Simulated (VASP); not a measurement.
# Mg3CdS2 (P6/mmm) in VASP: further runs, part 2 of 2

VASP 6.6.1. The steps go on from the part before.

### Step 5. Relaxation of cell and atoms, PBE

INCAR reads:

```
SYSTEM = Mg3CdS2
ALGO = Normal
EDIFF = 1E-6
EDIFFG = -0.01
ENCUT = 600
GGA = PE
IBRION = 2
ISIF = 3
ISMEAR = 0
LASPH = .True.
LCHARG = .False.
LREAL = .False.
LWAVE = .False.
NELM = 100
NSW = 100
PREC = Accurate
SIGMA = 0.1
```

KPOINTS reads:

```
k-points
0
Gamma
  6 6 8
  0 0 0
```

POSCAR reads:

```
Mg3CdS2
1.0
    5.8182960600      0.0000000000      0.0000000000
   -2.9091480300      5.0387922000      0.0000000000
    0.0000000000      0.0000000000      4.4771745600
Mg Cd S
3 1 2
Direct
    0.0000000000      0.5000000000      0.5000000000
    0.5000000000      0.5000000000      0.5000000000
    0.5000000000      0.0000000000      0.5000000000
    0.0000000000      0.0000000000      0.0000000000
    0.6666666700      0.3333333300      0.0000000000
    0.3333333300      0.6666666700      0.0000000000
```

Started as:

```bash
cat potpaw_PBE.64/Mg/POTCAR potpaw_PBE.64/Cd/POTCAR potpaw_PBE.64/S/POTCAR > POTCAR
mpirun -np 1 vasp_std > vasp.out
```

It took 6.8 min on 1 thread of Intel Xeon Platinum 8488C (Sapphire Rapids), shared host; peak memory 0.35 GiB.

It converged, with:

```
Free energy                           : -17.0166 eV
Relaxed volume                        : 22.19 Å³/atom
Relaxed cell                          : a = 6.633 Å, b = 6.633 Å, c = 3.494 Å, α = 90.00°, β = 90.00°, γ = 120.00°
Space group after relaxing (to 0.1 Å) : P6/mmm (No. 191)
Energy gained by relaxing             : 399.9 meV/atom
Ionic steps                           : 11
Pressure after relaxing               : 0.0 GPa
Band gap on the k mesh                : zero (bands 15 and 16 overlap by 1.27 eV)
```

Step by step:
```
step  energy change (eV)  largest force (eV/Å)  pressure (GPa)  volume (Å³)
   1              0.0000                0.0000           -0.92       131.26
   2             -1.4151                0.0000            0.64       128.03
   3             -2.0011                0.0000            2.17       125.00
   4             -1.9390                0.0000            8.07       116.58
   5             -2.2070                0.0000            5.31       120.29
   6             -2.2244                0.0000            4.77       121.04
   7             -2.3966                0.0000           -0.35       134.23
   8             -2.3989                0.0000            0.13       132.69
   9             -2.3989                0.0000            0.06       132.93
  10             -2.3996                0.0000           -0.01       133.07
  11             -2.3997                0.0000           -0.05       133.14
```

Final structure:
```yaml
crystal:
  lattice:
    - [6.63317, 0.00000, 0.00000]
    - [-3.31658, 5.74449, 0.00000]
    - [0.00000, 0.00000, 3.49423]
  atoms:
    - { symbol: Mg, position: [0.00000, 0.50000, 0.50000] }
    - { symbol: Mg, position: [0.50000, 0.50000, 0.50000] }
    - { symbol: Mg, position: [0.50000, 0.00000, 0.50000] }
    - { symbol: Cd, position: [0.00000, 0.00000, 0.00000] }
    - { symbol: S, position: [0.66667, 0.33333, 0.00000] }
    - { symbol: S, position: [0.33333, 0.66667, 0.00000] }
```

Levels at points of the mesh, in eV from the Fermi level:
| k point | band 12 | band 13 | band 14 | band 15 | band 16 | band 17 | band 18 | band 19 |
| --- | --- | --- | --- | --- | --- | --- | --- | --- |
| (0.00, 0.00, 0.00) | -4.57 | -3.58 | -3.29 | 0.07 | 0.07 | 0.94 | 2.71 | 3.33 |
| (0.50, 0.00, 0.00) | -3.48 | -3.39 | -3.32 | -0.88 | 0.00 | 0.98 | 2.58 | 2.73 |
| (0.00, 0.00, 0.50) | -3.93 | -3.93 | -1.59 | -0.63 | -0.06 | -0.06 | 0.82 | 0.82 |
| (0.50, 0.00, 0.50) | -4.18 | -3.59 | -1.77 | -0.93 | -0.66 | 1.18 | 2.16 | 2.50 |

Caveat: a cell axis changed by over 15 % at a fixed basis, so the end point is rough.

### Step 6. Relaxation of cell and atoms, PBE

This run uses another cell than the first one, of 22.23 Å³/atom.

INCAR reads:

```
SYSTEM = Mg3CdS2
  PREC = Accurate
  ENCUT = 600
  EDIFF = 1E-7
  ISMEAR = 0
  SIGMA = 0.1
  LREAL = .FALSE.
  LASPH = .TRUE.
  NELM = 60
  ALGO = Normal
  ISIF = 3
  LWAVE = .FALSE.
  LCHARG = .FALSE.
  GGA = PE
  IBRION = 2
  NSW = 100
  EDIFFG = -0.01
```

KPOINTS reads:

```
regular mesh
0
G
  6 6 10
  0 0 0
```

POSCAR reads:

```
Mg3CdS2
1.0
    6.6355258572      0.0000000000      0.0000000000
   -3.3177629286      5.7465339598      0.0000000000
    0.0000000000      0.0000000000      3.4973741092
Mg Cd S
3 1 2
Direct
    0.0000000000      0.5000000000      0.5000000000
    0.5000000000      0.5000000000      0.5000000000
    0.5000000000      0.0000000000      0.5000000000
    0.0000000000      0.0000000000      0.0000000000
    0.6666666667      0.3333333333      0.0000000000
    0.3333333333      0.6666666667      0.0000000000
```

Potentials or basis: VASP PAW PBE potentials, release 64 (Mg, Cd, S).

Started as:

```bash
cat potpaw_PBE.64/Mg/POTCAR potpaw_PBE.64/Cd/POTCAR potpaw_PBE.64/S/POTCAR > POTCAR
mpirun -np 1 vasp_std > vasp.out
```

Run time: 4.6 min. Hardware: 1 thread of Intel Xeon Platinum 8488C (Sapphire Rapids), shared host; peak memory 0.37 GiB.

It converged, with:

| Property | Result |
| --- | --- |
| Free energy | -17.0271 eV |
| Relaxed volume | 22.20 Å³/atom |
| Relaxed cell | a = 6.667 Å, b = 6.667 Å, c = 3.460 Å, α = 90.00°, β = 90.00°, γ = 120.00° |
| Space group after relaxing (to 0.1 Å) | P6/mmm (No. 191) |
| Energy gained by relaxing | 0.7 meV/atom |
| Ionic steps | 5 |
| Pressure after relaxing | 0.0 GPa |
| Band gap on the k mesh | zero (bands 15 and 16 overlap by 1.24 eV) |

Step by step:
| step | energy change (eV) | largest force (eV/Å) | pressure (GPa) | volume (Å³) |
| --- | --- | --- | --- | --- |
| 1 | 0.0000 | 0.0000 | -0.11 | 133.36 |
| 2 | -0.0030 | 0.0000 | 0.02 | 133.06 |
| 3 | -0.0041 | 0.0000 | 0.15 | 132.76 |
| 4 | -0.0041 | 0.0000 | 0.16 | 132.74 |
| 5 | -0.0044 | 0.0000 | 0.01 | 133.21 |

Final structure:
```xyz
6
Lattice="6.6673 0.0000 0.0000 -3.3337 5.7741 0.0000 0.0000 0.0000 3.4602" Properties=species:S:1:pos:R:3 pbc="T T T"
Mg   -1.6668    2.8870    1.7301
Mg    1.6668    2.8870    1.7301
Mg    3.3337    0.0000    1.7301
Cd    0.0000    0.0000    0.0000
S     3.3337    1.9247    0.0000
S     0.0000    3.8494    0.0000
```

Levels at points of the mesh, in eV from the Fermi level:
```csv
k point,band 11,band 12,band 13,band 14,band 15,band 16,band 17,band 18,band 19
"(0.00, 0.00, 0.00)",-4.91,-4.59,-3.47,-3.20,0.02,0.02,1.02,2.86,3.26
"(0.50, 0.00, 0.00)",-4.34,-3.38,-3.37,-3.29,-0.89,-0.05,0.99,2.69,2.78
"(0.00, 0.00, 0.50)",-5.19,-3.94,-3.94,-1.53,-0.61,-0.05,-0.05,0.85,0.85
"(0.50, 0.00, 0.50)",-5.11,-4.20,-3.62,-1.73,-0.89,-0.64,1.18,2.15,2.45
```

### Step 7. Overview

| task | cell | k mesh | cutoff (eV) | gap on the mesh (eV) | pressure (GPa) | relaxed volume (Å³/atom) |
| --- | --- | --- | --- | --- | --- | --- |
| single point | a = 5.818, b = 5.818, c = 4.477 Å, angles 90.0, 90.0, 120.0°, 6 atoms | 3 × 3 × 4 | 520 | none | -1.3 | - |
| single point | a = 6.676, b = 6.676, c = 3.464 Å, angles 90.0, 90.0, 120.0°, 6 atoms | 6 × 6 × 10 | 520 | none | -0.1 | - |
| single point | a = 6.636, b = 6.636, c = 3.497 Å, angles 90.0, 90.0, 120.0°, 6 atoms | 6 × 6 × 8 | 520 | none | -0.1 | - |
| relaxation of cell and atoms | relaxed from a = 5.818, b = 5.818, c = 4.477 Å, angles 90.0, 90.0, 120.0°, 6 atoms | 6 × 6 × 8 | 600 | none | 0.0 | 22.19 |
| relaxation of cell and atoms | relaxed from a = 6.636, b = 6.636, c = 3.497 Å, angles 90.0, 90.0, 120.0°, 6 atoms | 6 × 6 × 10 | 600 | none | 0.0 | 22.20 |

Alike in all rows: level PBE; potentials or basis VASP PAW PBE potentials, release 64 (Mg, Cd, S); no spin polarisation; smearing gaussian 0.1 eV.

Caveats: some runs use coarse meshes; a cell axis changed by over 15 % at a fixed basis, so the end point is rough (at least some runs).

Absolute energies hang on the potentials; compare differences alone.
